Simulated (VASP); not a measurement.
# CaF2 (Fm-3m) in VASP: a series of runs, part 3 of 3

VASP 6.6.1.

### Step 5. Single point, PBE

This run uses another cell than the first one, of 13.85 Å³/atom.

The input, INCAR:

```
SYSTEM = CaF2
ALGO = Normal
EDIFF = 1E-6
ENCUT = 600
GGA = PE
GGA_COMPAT = .False.
ISIF = 2
ISMEAR = 0
LASPH = .True.
LCHARG = .True.
LELF = .True.
LREAL = .False.
LVHAR = .True.
LWAVE = .False.
NBANDS = 19
NELM = 120
PREC = Accurate
SIGMA = 0.01
```

The input, KPOINTS:

```
k-points
0
Gamma
  6 6 6
  0 0 0
```

The input, POSCAR:

```
CaF2
1.0
    0.0000000000      2.7490866198      2.7490866198
    2.7490866198      0.0000000000      2.7490866198
    2.7490866198      2.7490866198      0.0000000000
Ca F
1 2
Direct
    0.0000000000      0.0000000000      0.0000000000
    0.2500000000      0.2500000000      0.2500000000
    0.7500000000      0.7500000000      0.7500000000
```

Potentials or basis: VASP PAW PBE potentials, release 64 (Ca_sv, F).

Run with:

```console
$ cat potpaw_PBE.64/Ca_sv/POTCAR potpaw_PBE.64/F/POTCAR > POTCAR
$ mpirun -np 1 vasp_std > vasp.out
```

OUTCAR:

```text
SYSTEM = CaF2
   EDIFF = 1E-6
   ENCUT = 600
   GGA = PE
   ISIF = 2
   ISMEAR = 0
   LASPH = .True.
   LREAL = .False.
   NELM = 120
   PREC = Accurate

 ion  position               nearest neighbor table
   1  0.000  0.000  0.000-   3 2.38   3 2.38   3 2.38   2 2.38   3 2.38   2 2.38   2 2.38   2 2.38

   2  0.250  0.250  0.250-   1 2.38   1 2.38   1 2.38   1 2.38
   3  0.750  0.750  0.750-   1 2.38   1 2.38   1 2.38   1 2.38

  LATTYP: Found a face centered cubic cell.
 ALAT       =     5.4981732396

  Lattice vectors:

 A1 = (   0.0000000000,   2.7490866198,   2.7490866198)
 A2 = (   2.7490866198,   0.0000000000,   2.7490866198)
 A3 = (   2.7490866198,   2.7490866198,   0.0000000000)

Analysis of symmetry for initial positions (statically):
=====================================================================
 Subroutine PRICEL returns:
 Original cell was already a primitive cell.

 Routine SETGRP: Setting up the symmetry group for a
 face centered cubic supercell.

 Subroutine GETGRP returns: Found 48 space group operations
 (whereof 48 operations were pure point group operations)
[... 154 lines left out ...]

  energy without entropy =      -17.34337234  energy(sigma->0) =      -17.34337234

 E-fermi :  -0.9964     XC(G=0):  -9.5334

 val. band max:       -1.0762333383   @ k =   0.5000   0.5000   0.0000
 cond. band min:       6.0874026937   @ k =   0.0000   0.0000   0.0000
 fundamental gap:      7.1636360319
 Fermi energy:        -0.9963783993

 k-point     1 :       0.0000    0.0000    0.0000
  band No.  band energies     occupation
      1     -37.1960      2.00000
      2     -20.9628      2.00000
      3     -20.2212      2.00000
      4     -18.1351      2.00000
      5     -18.1351      2.00000
      6     -18.1351      2.00000
[... 329 lines left out ...]
      6     -17.6447      2.00000
[... 11 lines left out ...]
     18      13.2941      0.00000
     19      13.2981      0.00000

------------------------ aborting loop because EDIFF is reached ----------------------------------------

  FORCE on cell =-STRESS in cart. coord.  units (eV):
  Direction    XX          YY          ZZ          XY          YZ          ZX
  --------------------------------------------------------------------------------------
  -------------------------------------------------------------------------------------
  Total        0.1942426      0.1942426      0.1942426     -0.0000000     -0.0000000      0.0000000
  in kB        7.4896200      7.4896200      7.4896200     -0.0000000     -0.0000000      0.0000000
  external PRESSURE =       7.4896200 kB  Pullay stress =       0.0000000 kB

 VOLUME and BASIS-vectors are now :
 -----------------------------------------------------------------------------
  energy-cutoff  :      600.00
  volume of cell :       41.55
      direct lattice vectors                 reciprocal lattice vectors
     0.000000000  2.749086620  2.749086620    -0.181878591  0.181878591  0.181878591
     2.749086620  0.000000000  2.749086620     0.181878591 -0.181878591  0.181878591
     2.749086620  2.749086620  0.000000000     0.181878591  0.181878591 -0.181878591

 POSITION                                       TOTAL-FORCE (eV/Angst)
 -----------------------------------------------------------------------------------
      0.00000      0.00000      0.00000         0.000000      0.000000     -0.000000
      1.37454      1.37454      1.37454        -0.000000     -0.000000     -0.000000
      4.12363      4.12363      4.12363         0.000000      0.000000      0.000000
 -----------------------------------------------------------------------------------
    total drift:                                0.000000     -0.000000      0.000000

  FREE ENERGIE OF THE ION-ELECTRON SYSTEM (eV)
  ---------------------------------------------------
  free  energy   TOTEN  =       -17.3433723433 eV

  energy  without entropy=      -17.3433723433  energy(sigma->0) =      -17.34337234
```

OSZICAR:

```text
N       E                     dE             d eps       ncg     rms          rms(c)
DAV:   1     0.226063984618E+03    0.22606E+03   -0.14699E+04   608   0.142E+03
DAV:   2    -0.679388661793E+01   -0.23286E+03   -0.22465E+03   741   0.361E+02
DAV:   3    -0.182311571800E+02   -0.11437E+02   -0.11394E+02   710   0.845E+01
DAV:   4    -0.186452738887E+02   -0.41412E+00   -0.41320E+00   944   0.126E+01
DAV:   5    -0.186482101009E+02   -0.29362E-02   -0.29361E-02   676   0.114E+00    0.801E+00
DAV:   6    -0.173218311210E+02    0.13264E+01   -0.55939E+00   644   0.161E+01    0.304E+00
DAV:   7    -0.173204392693E+02    0.13919E-02   -0.11735E-01   718   0.342E+00    0.173E+00
DAV:   8    -0.173400712290E+02   -0.19632E-01   -0.41962E-02   662   0.222E+00    0.223E-01
DAV:   9    -0.173424488795E+02   -0.23777E-02   -0.71820E-03   741   0.622E-01    0.129E-01
DAV:  10    -0.173433586695E+02   -0.90979E-03   -0.18111E-03   638   0.336E-01    0.230E-02
DAV:  11    -0.173433707166E+02   -0.12047E-04   -0.11787E-04   709   0.901E-02    0.136E-02
DAV:  12    -0.173433722365E+02   -0.15200E-05   -0.16905E-05   734   0.417E-02    0.283E-03
DAV:  13    -0.173433723433E+02   -0.10676E-06   -0.40478E-06   681   0.174E-02
   1 F= -.17343372E+02 E0= -.17343372E+02  d E =-.158472E-31
```

stdout:

```text
POSCAR found type information on POSCAR CaF
 POSCAR found :  2 types and       3 ions
 scaLAPACK will be used
 LDA part: xc-table for (Slater+PW92), standard interpolation
 POSCAR, INCAR and KPOINTS ok, starting setup
 FFT: planning ... GRIDC
 FFT: planning ... GRID_SOFT
 FFT: planning ... GRID
 WAVECAR not read
 entering main loop
```

Wall time 18 s (1 thread of Intel Xeon 8259CL, shared host); peak memory 0.18 GiB.

Results:

```
Free energy            : -17.3434 eV
Pressure               : 0.7 GPa
Band gap on the k mesh : 7.16 eV (least direct gap 7.42 eV)
```

Levels at points of the mesh, in eV from the valence-band top:
```tsv
k point	band 10	band 11	band 12	band 13	band 14	band 15
(0.00, 0.00, 0.00)	-0.25	-0.25	-0.25	7.16	9.09	9.09
(0.50, 0.00, 0.00)	-1.21	-0.82	-0.82	9.30	9.30	9.62
(0.50, 0.50, 0.00)	-0.35	-0.35	0.00	8.06	9.40	9.98
```

### Step 6. Single point, PBE

This run uses another cell than the first one, of 14.12 Å³/atom.

The input, INCAR:

```
SYSTEM = CaF2
PREC = Accurate
ENCUT = 600
EDIFF = 1E-6
ISMEAR = 0
SIGMA = 0.01
LREAL = .FALSE.
LASPH = .TRUE.
NELM = 120
ALGO = Normal
ISIF = 2
LWAVE = .FALSE.
LCHARG = .TRUE.
GGA = PE
LELF = .TRUE.
LVHAR = .TRUE.
NBANDS = 19
GGA_COMPAT = .FALSE.
```

The input, KPOINTS:

```
Automatic mesh
0
G
  6 6 6
  0 0 0
```

The input, POSCAR:

```
CaF2
1.0
    0.0000000000      2.7669383318      2.7669383318
    2.7669383318      0.0000000000      2.7669383318
    2.7669383318      2.7669383318      0.0000000000
Ca F
1 2
Direct
    0.0000000000      0.0000000000      0.0000000000
    0.2500000000      0.2500000000      0.2500000000
    0.7500000000      0.7500000000      0.7500000000
```

Potentials or basis: VASP PAW PBE potentials, release 64 (Ca_sv, F).

Run with:

```console
$ cat potpaw_PBE.64/Ca_sv/POTCAR potpaw_PBE.64/F/POTCAR > POTCAR
$ mpirun -np 1 vasp_std > vasp.out
```

Run time: 17 s. Hardware: 1 thread of Intel Xeon 8259CL, shared host; peak memory 0.18 GiB.

Results (log left out):

```
Free energy            : -17.3448 eV
Pressure               : -0.8 GPa
Band gap on the k mesh : 7.05 eV (least direct gap 7.30 eV)
```

Levels at points of the mesh, in eV from the valence-band top:
| k point | band 8 | band 9 | band 10 | band 11 | band 12 | band 13 | band 14 | band 15 | band 16 | band 17 |
| --- | --- | --- | --- | --- | --- | --- | --- | --- | --- | --- |
| (0.00, 0.00, 0.00) | -1.99 | -1.99 | -0.25 | -0.25 | -0.25 | 7.05 | 9.01 | 9.01 | 10.92 | 10.92 |
| (0.50, 0.00, 0.00) | -1.42 | -1.24 | -1.19 | -0.81 | -0.81 | 9.21 | 9.21 | 9.49 | 10.53 | 10.68 |
| (0.50, 0.50, 0.00) | -1.59 | -1.59 | -0.34 | -0.34 | 0.00 | 8.01 | 9.29 | 9.87 | 10.60 | 10.60 |

A k mesh can miss the band edges. Expect the measured gap to be larger: semilocal functionals such as PBE lack the derivative discontinuity.

### Step 7. Single point, PBE

This run uses another cell than the first one, of 14.39 Å³/atom.

The input, INCAR:

```
SYSTEM = CaF2
ALGO     = Normal         ! electronic algorithm
EDIFF    = 1E-6           ! SCF threshold, eV
ENCUT    = 600            ! plane-wave cutoff, eV
GGA      = PE             ! functional
GGA_COMPAT= .FALSE.      
ISIF     = 2              ! what is computed and relaxed
ISMEAR   = 0              ! smearing method
LASPH    = .TRUE.         ! aspherical terms in the spheres
LCHARG   = .FALSE.        ! write CHGCAR
LREAL    = .FALSE.        ! projectors in reciprocal space
LWAVE    = .FALSE.        ! write WAVECAR
NBANDS   = 19             ! bands
NELM     = 120            ! most SCF steps
PREC     = Accurate       ! precision mode
SIGMA    = 0.01           ! smearing width, eV
```

The input, KPOINTS:

```
k-points
0
G
  6 6 6
  0 0 0
```

The input, POSCAR:

```
CaF2
1.0
    0.0000000000      2.7845626180      2.7845626180
    2.7845626180      0.0000000000      2.7845626180
    2.7845626180      2.7845626180      0.0000000000
Ca F
1 2
Direct
    0.0000000000      0.0000000000      0.0000000000
    0.2500000000      0.2500000000      0.2500000000
    0.7500000000      0.7500000000      0.7500000000
```

Run with:

```console
$ cat potpaw_PBE.64/Ca_sv/POTCAR potpaw_PBE.64/F/POTCAR > POTCAR
$ mpirun -np 1 vasp_std > vasp.out
```

Run time: 17 s. Hardware: 1 thread of Intel Xeon 8259CL, shared host; peak memory 0.18 GiB.

It converged, with:

```
Free energy            : -17.3391 eV
Pressure               : -2.1 GPa
Band gap on the k mesh : 6.94 eV (least direct gap 7.19 eV)
```

Levels at points of the mesh, in eV from the valence-band top:
```
           k point  band 10  band 11  band 12  band 13  band 14  band 15
(0.00, 0.00, 0.00)    -0.25    -0.25    -0.25     6.94     8.94     8.94
(0.50, 0.00, 0.00)    -1.17    -0.79    -0.79     9.12     9.12     9.37
(0.50, 0.50, 0.00)    -0.33    -0.33     0.00     7.95     9.18     9.76
```

A k mesh can miss the band edges. PBE gaps usually lie below the measured ones, often by a third to a half.

### Step 8. Overview

| cell | gap on the mesh (eV) | pressure (GPa) |
| --- | --- | --- |
| a = 3.783 Å, angles 60.0°, 3 atoms | 7.66 | 8.7 |
| a = 3.810 Å, angles 60.0°, 3 atoms | 7.53 | 6.4 |
| a = 3.836 Å, angles 60.0°, 3 atoms | 7.40 | 4.3 |
| a = 3.888 Å, angles 60.0°, 3 atoms | 7.16 | 0.7 |
| a = 3.913 Å, angles 60.0°, 3 atoms | 7.05 | -0.8 |
| a = 3.938 Å, angles 60.0°, 3 atoms | 6.94 | -2.1 |

Alike in all rows: task single point; level PBE; potentials or basis VASP PAW PBE potentials, release 64 (Ca_sv, F); no spin polarisation; k mesh 6 × 6 × 6; cutoff (eV) 600; smearing gaussian 0.01 eV.

Caveats: the cell stands under pressure (at least some runs).

Absolute energies hang on the potentials; compare differences alone.
